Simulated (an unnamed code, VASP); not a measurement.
Two plane-wave programs on LuCrAsO

```
Lu Cr O As
1.0
     3.81490    0.00000    0.00000
     0.00000    3.81490    0.00000
     0.00000    0.00000    8.24473
Lu Cr O As
2 2 2 2
Direct
  0.50000 0.00000 0.13002
  0.00000 0.50000 0.86998
  0.00000 0.00000 0.50000
  0.50000 0.50000 0.50000
  0.00000 0.00000 0.00000
  0.50000 0.50000 0.00000
  0.50000 0.00000 0.67583
  0.00000 0.50000 0.32417
```

Alike in both runs: functional PBEsol; k mesh 8 × 8 × 4; occupations gaussian, width 0.05 eV; collinear spin.

The unnamed code relaxed the structure, and its values are those at the end. VASP's run is a single point on that final structure, the one shown.

```csv
,VASP,unnamed code
version,VASP 6.6.1,unnamed code
potentials or method,"VASP PAW PBE potentials, release 64 (Lu, Cr_pv, O, As), cutoff 600 eV","scalar-relativistic, plane waves, PAW"
valence electrons in the cell,96,120
```

```tsv
	VASP	unnamed code	unnamed code less VASP
gap on the k mesh at the Fermi level (eV)	none	none	-
pressure (GPa)	1.5	0.0	-1.52
rms of the force components (eV/Å)	0.036	0.000	-0.0356
net moment per atom (μB)	0.33	0.37	+0.042
```

VASP's potentials were made for PBE, not for PBEsol. A gap of «none» marks a metal or a gap that the smearing closes. The functional is the same, so the differences come from potentials, cutoffs and numerics. VASP's potentials hold 96 valence electrons a cell and the unnamed code's 120, so a difference there can come from the potentials and not from the codes.

Neither program's run includes spin-orbit coupling.

Run times:

- unnamed code: 91 s of wall time on 8 threads of an Arm Neoverse V2, started by `dft run input.yaml --threads 8 --pin off --max-ram 14336MiB --backend cpu --events-out ev --progress --plain --runs-dir out`.

Each time is that of a single run on a shared host, so it is rough. The unnamed code's time covers its whole relaxation, of 7 steps. The unnamed code was a development build. These times show the scale of the cost.
